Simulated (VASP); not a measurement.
Here is a VASP 6.6.1 calculation.

File INCAR:

```
SYSTEM = Ti7Cu5Ni4Ag4
ALGO     = Normal         ! electronic algorithm
EDIFF    = 1E-6           ! SCF threshold, eV
ENCUT    = 520            ! plane-wave cutoff, eV
GGA      = PE             ! functional
ISIF     = 2              ! what is computed and relaxed
ISMEAR   = -1             ! smearing method
ISYM     = 0            
LASPH    = .True.         ! aspherical terms in the spheres
LCHARG   = .False.        ! write CHGCAR
LREAL    = Auto         
LWAVE    = .False.        ! write WAVECAR
NBANDS   = 128            ! bands
NELM     = 60             ! most SCF steps
PREC     = Accurate       ! precision mode
SIGMA    = 0.05           ! smearing width, eV
```

The input KPOINTS:

```
Automatic mesh
0
Gamma
  1 1 1
  0.25 0.25 0.25
```

The input POSCAR:

```
Ti7Cu5Ni4Ag4
1.0
    6.7185500000      0.1110650000      0.1315620000
    0.1110650000      6.6664200000      0.2049450000
    0.1315620000      0.2049450000      6.4951710000
Ti Cu Ni Ag
7 5 4 4
Direct
    0.6735487233      0.1812520929      0.9996766633
    0.9081047225      0.8785340801      0.8896005601
    0.3697341756      0.8713464937      0.1274331230
    0.0213582086      0.6152262885      0.1798824880
    0.2209134961      0.6659029458      0.7778014927
    0.2397833236      0.1264093139      0.8170528027
    0.8371677650      0.1780114938      0.5649934342
    0.5593944719      0.9166432347      0.7032523850
    0.6689619130      0.4523646507      0.2988557437
    0.4350924361      0.1066589076      0.4029099710
    0.5229168234      0.3567313619      0.6727763916
    0.0033711836      0.1417464301      0.1795766822
    0.9793846873      0.3710436801      0.8726079182
    0.4329965140      0.6879054890      0.4585978294
    0.8584721356      0.6243366159      0.5870242710
    0.1231835225      0.9237360917      0.5238716019
    0.6238611794      0.6069572128      0.9202183791
    0.7382171064      0.8653349049      0.3088584764
    0.3351387045      0.3788572407      0.1004627260
    0.1753126284      0.3840417763      0.4894782721
```

Potentials or basis: VASP PAW PBE potentials, release 64 (Ti_sv, Cu, Ni, Ag).

Command:

```console
$ cat potpaw_PBE.64/Ti_sv/POTCAR potpaw_PBE.64/Cu/POTCAR potpaw_PBE.64/Ni/POTCAR potpaw_PBE.64/Ag/POTCAR > POTCAR
$ mpirun -np 1 vasp_std > vasp.out
```

(1) Estimate the pressure.

(2) Estimate the band gap on the k mesh.

(3) Predict the largest force.

## Answers

(1) 3.0 GPa.

(2) zero (an odd number of electrons rules out a gap without spin polarisation).

(3) 1.100 eV/Å.

Caveat: the k points lie up to 0.97 Å⁻¹ apart, too coarse for converged energies and pressures of a metal; the atoms stand as in a frame of molecular dynamics.

Time and hardware: the PBE single point behind this (20 atoms in its input) took 2.5 min of wall time on one MPI rank of Intel Xeon Platinum 8488C (Sapphire Rapids). The host was shared, so the time is rough.
